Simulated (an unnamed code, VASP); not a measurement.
## One calculation of V2O5, two programs

File INCAR:

```
ALGO = Normal
EDIFF = 1E-7
EDIFFG = -0.01
ENCUT = 600
GGA = PE
IBRION = 2
ISIF = 3
ISMEAR = 0
LASPH = T
LCHARG = F
LREAL = F
LWAVE = F
NELM = 60
NSW = 100
PREC = Accurate
SIGMA = 0.01
```

Contents of KPOINTS:

```
k-points
0
Gamma
  6 6 10
```

File POSCAR:

```
V2O5
1.0
    6.1242158698      0.0000000000      0.0000000000
   -3.0621079349      5.3037265215      0.0000000000
    0.0000000000      0.0000000000      3.6581114416
V O
2 5
Direct
    0.3333333333      0.6666666667      0.5000000000
    0.6666666667      0.3333333333      0.5000000000
    0.3333333333      0.6666666667      0.0000000000
    0.0000000000      0.5340300576      0.5000000000
    0.4659699424      0.4659699424      0.5000000000
    0.5340300576      0.0000000000      0.5000000000
    0.6666666667      0.3333333333      0.0000000000
```

Input for the unnamed code:

```yaml
crystal:
  lattice:
    - [6.1242158698, 0.0, 0.0]
    - [-3.0621079349, 5.3037265215, 0.0]
    - [0.0, 0.0, 3.6581114416]
  atoms:
    - { symbol: V, position: [0.3333333333, 0.6666666667, 0.5] }
    - { symbol: V, position: [0.6666666667, 0.3333333333, 0.5] }
    - { symbol: O, position: [0.3333333333, 0.6666666667, 0.0] }
    - { symbol: O, position: [0.0, 0.5340300576, 0.5] }
    - { symbol: O, position: [0.4659699424, 0.4659699424, 0.5] }
    - { symbol: O, position: [0.5340300576, 0.0, 0.5] }
    - { symbol: O, position: [0.6666666667, 0.3333333333, 0.0] }
basis:
  ecutwfc: 420
kpoints:
  mp_grid: { grid: [6, 6, 10] }
hamiltonian:
  xc: pbe
scf:
  occupations: { method: gaussian, width: 0.01 }
output:
  forces: true
  stress: true
  eigenvalues: true
relax:
  adjacent_minimum: "off"
  f_tol: 0.01
  max_steps: 80
  cell: { stress_tol: 0.05 }
```

Alike in both runs: task relaxation of cell and atoms; functional PBE; k mesh 6 × 6 × 10; occupations gaussian, width 0.01 eV; no spin polarisation.

|  | VASP | unnamed code |
| --- | --- | --- |
| version | VASP 6.6.1 | unnamed code |
| potentials or method | VASP PAW PBE potentials, release 64 (V_sv, O), cutoff 600 eV | scalar-relativistic, plane waves, PAW |
| valence electrons in the cell | 56 | 56 |

```tsv
	VASP	unnamed code	unnamed code less VASP
gap on the k mesh at the Fermi level, each at its own relaxed structure (eV)	0.18	0.19	+0.011
relaxed volume (Å³/atom)	16.44	16.65	+0.204
relaxed length of the cell vector where the two differ most (Å)	6.029	6.068	+0.0392
```

Run times:

|  | unnamed code | VASP |
| --- | --- | --- |
| wall time | 190 s | not given |
| run on | 1 thread | 1 core |
| processor | Arm Neoverse V1 | Intel Xeon 8259CL |
| launch command | `dft run input.yaml --threads 1 --pin off --max-ram 2560MiB --backend cpu --events-out ev --progress --plain --runs-dir out` | `mpirun -np 1 vasp_std > vasp.out` |

Each run was timed once on a host shared with other jobs, which can slow it. The unnamed code's time covers its whole relaxation, of 10 steps. The unnamed code was a development build.
